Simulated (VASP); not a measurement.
Here is a VASP 6.6.1 calculation.

INCAR

```
SYSTEM = Ti11Sn13O48
PREC = Accurate ; ENCUT = 520
EDIFF = 1E-6 ; ISMEAR = -1
SIGMA = 0.05 ; LREAL = Auto
LASPH = .True. ; NELM = 60
ALGO = Normal ; ISIF = 2
LWAVE = .False. ; LCHARG = .False.
GGA = PS ; ISYM = 0
NBANDS = 343
```

The input KPOINTS:

```
Automatic mesh
0
Gamma
  1 1 1
  0.25 0.25 0.25
```

Contents of POSCAR:

```
Ti11Sn13O48
1.0
    9.3828989580      0.0000000000      0.0000000000
    0.0000000000      9.3928881662      0.0000000000
    0.0000000000      0.0000000000      9.2874904157
Ti Sn O
11 13 48
Direct
    0.9924710000      0.0052520000      0.0034890000
    0.0068110000      0.9951710000      0.3300170000
    0.0060870000      0.4995500000      0.0051230000
    0.5089390000      0.9927280000      0.3432510000
    0.5095110000      0.0010570000      0.6659350000
    0.2589100000      0.2347180000      0.1665230000
    0.2574970000      0.7593910000      0.5010730000
    0.7560360000      0.2550090000      0.8371590000
    0.7555210000      0.7549600000      0.1504640000
    0.7568000000      0.7514890000      0.4815560000
    0.7502260000      0.7453390000      0.8193150000
    0.9958970000      0.9966770000      0.6666270000
    0.0002910000      0.5029770000      0.3295580000
    0.9977670000      0.5053960000      0.6700760000
    0.5054930000      0.9967230000      0.0005220000
    0.5024220000      0.5004050000      0.9995390000
    0.4997210000      0.5033660000      0.3338580000
    0.5008360000      0.5016960000      0.6666200000
    0.2501400000      0.2462390000      0.4961500000
    0.2486160000      0.2462000000      0.8376090000
    0.2473570000      0.7525490000      0.1702780000
    0.2465080000      0.7542890000      0.8311530000
    0.7518060000      0.2476950000      0.1647820000
    0.7496930000      0.2437550000      0.5021950000
    0.1506170000      0.1467150000      0.0106810000
    0.1490670000      0.1487710000      0.3234020000
    0.1478260000      0.1512910000      0.6665580000
    0.1476960000      0.6505320000      0.0009260000
    0.1549410000      0.6552600000      0.3423090000
    0.1500590000      0.6616710000      0.6569290000
    0.6535270000      0.1541520000      0.9924300000
    0.6473300000      0.1463550000      0.3320680000
    0.6548710000      0.1455000000      0.6760930000
    0.6558690000      0.6628750000      0.9989750000
    0.6574490000      0.6593240000      0.3354940000
    0.6587610000      0.6554990000      0.6674520000
    0.3501270000      0.3389610000      0.0100820000
    0.3415700000      0.3471830000      0.3228860000
    0.3444630000      0.3478870000      0.6671690000
    0.3483440000      0.8482510000      0.0013280000
    0.3518290000      0.8500500000      0.3417120000
    0.3486590000      0.8506540000      0.6573900000
    0.8474760000      0.3501780000      0.9907290000
    0.8463300000      0.3482280000      0.3334590000
    0.8460710000      0.3438040000      0.6755320000
    0.8436220000      0.8544130000      0.0030970000
    0.8504880000      0.8457170000      0.3330490000
    0.8444790000      0.8425580000      0.6651060000
    0.0936880000      0.4015530000      0.1545130000
    0.0927530000      0.3998180000      0.5006760000
    0.0967890000      0.4076340000      0.8430120000
    0.0901590000      0.9048290000      0.1672780000
    0.1015670000      0.9055670000      0.4889130000
    0.0931780000      0.9070960000      0.8430960000
    0.6025330000      0.4051750000      0.1672040000
    0.5951370000      0.3976890000      0.5001110000
    0.6019870000      0.3981150000      0.8328800000
    0.6014490000      0.9009840000      0.1769850000
    0.6009760000      0.9046330000      0.5008180000
    0.5983300000      0.8971580000      0.8231680000
    0.4007980000      0.0941120000      0.1752740000
    0.4114240000      0.0932090000      0.5005740000
    0.4031170000      0.0898060000      0.8246160000
    0.4032870000      0.6015900000      0.1658930000
    0.3991830000      0.6040080000      0.5007150000
    0.3987820000      0.5975540000      0.8336510000
    0.9052350000      0.0922630000      0.1672500000
    0.9041020000      0.0923150000      0.4905430000
    0.9022810000      0.1003620000      0.8442370000
    0.8986940000      0.6033300000      0.1580110000
    0.8945490000      0.6014640000      0.4991100000
    0.8992790000      0.6049720000      0.8411130000
```

Potentials or basis: VASP PAW PBE potentials, release 64 (Ti_sv, Sn_d, O).

Command:

```console
$ cat potpaw_PBE.64/Ti_sv/POTCAR potpaw_PBE.64/Sn_d/POTCAR potpaw_PBE.64/O/POTCAR > POTCAR
$ mpirun -np 1 vasp_std > vasp.out
```

What does it give for the band gap on the k mesh?

2.32 eV.

Predict the pressure.

0.7 GPa.

Forces on the atoms (eV/Å):
```
Ti   0.030  0.007  0.023
Ti  -0.032  0.011 -0.011
Ti  -0.035  0.043 -0.046
Ti  -0.028  0.022  0.005
Ti  -0.022 -0.015 -0.010
Ti  -0.057  0.051  0.000
Ti  -0.029 -0.003 -0.001
Ti  -0.014 -0.024 -0.017
Ti  -0.001 -0.007  0.084
Ti  -0.024  0.033  0.045
Ti   0.017  0.030  0.079
Sn   0.002  0.002  0.007
Sn  -0.008 -0.007 -0.003
Sn  -0.008 -0.017  0.009
Sn  -0.003 -0.009 -0.001
Sn   0.003  0.002  0.025
Sn  -0.014 -0.012 -0.014
Sn  -0.012 -0.006  0.003
Sn   0.005 -0.010 -0.007
Sn  -0.021 -0.004  0.000
Sn   0.010 -0.003 -0.006
Sn   0.006  0.007  0.008
Sn  -0.005  0.004  0.014
Sn   0.006  0.003 -0.002
O   -0.024 -0.032  0.012
O   -0.006 -0.008 -0.006
O   -0.015 -0.011  0.007
O   -0.025 -0.028  0.015
O   -0.007  0.001  0.017
O   -0.011 -0.005 -0.025
O   -0.019 -0.011 -0.014
O   -0.024 -0.013 -0.014
O   -0.012 -0.011  0.027
O   -0.025 -0.023 -0.053
O   -0.004 -0.012 -0.026
O   -0.021 -0.020 -0.044
O    0.016  0.011  0.010
O    0.011  0.020 -0.014
O    0.022  0.025 -0.006
O    0.024  0.019  0.008
O    0.013  0.017 -0.017
O    0.039  0.022 -0.004
O    0.024  0.034  0.012
O    0.017  0.026 -0.011
O    0.021  0.030  0.012
O    0.019  0.014 -0.053
O    0.029  0.021 -0.027
O    0.001 -0.007 -0.016
O    0.053 -0.048  0.065
O    0.001 -0.002 -0.010
O    0.009 -0.018 -0.018
O    0.020 -0.012 -0.032
O    0.030 -0.021  0.006
O   -0.013 -0.002  0.018
O    0.010 -0.003  0.001
O    0.012 -0.003 -0.010
O    0.008 -0.016  0.001
O    0.012 -0.009 -0.032
O    0.034 -0.028  0.016
O    0.010 -0.016  0.014
O    0.040 -0.048  0.003
O   -0.010  0.006 -0.010
O    0.012  0.003  0.000
O    0.001  0.016  0.004
O   -0.003  0.011 -0.009
O   -0.009  0.010  0.008
O   -0.010  0.004  0.016
O    0.000  0.015 -0.014
O   -0.021  0.016 -0.001
O   -0.002  0.006  0.000
O   -0.001 -0.008 -0.014
O    0.011 -0.008  0.021
```

Caveat: the PAW data sets were made with another functional, which shifts forces and pressure a little; spin-orbit coupling is left out, which moves the levels of the heavy elements; a shifted mesh leaves out Γ, where band edges can lie. A k mesh can miss the band edges.

Time and hardware: the PBEsol single point behind this (72 atoms in its input) took 48 min of wall time on one MPI rank of Intel Xeon Platinum 8175M (Skylake/Cascade Lake). The host was shared, so the time is rough.
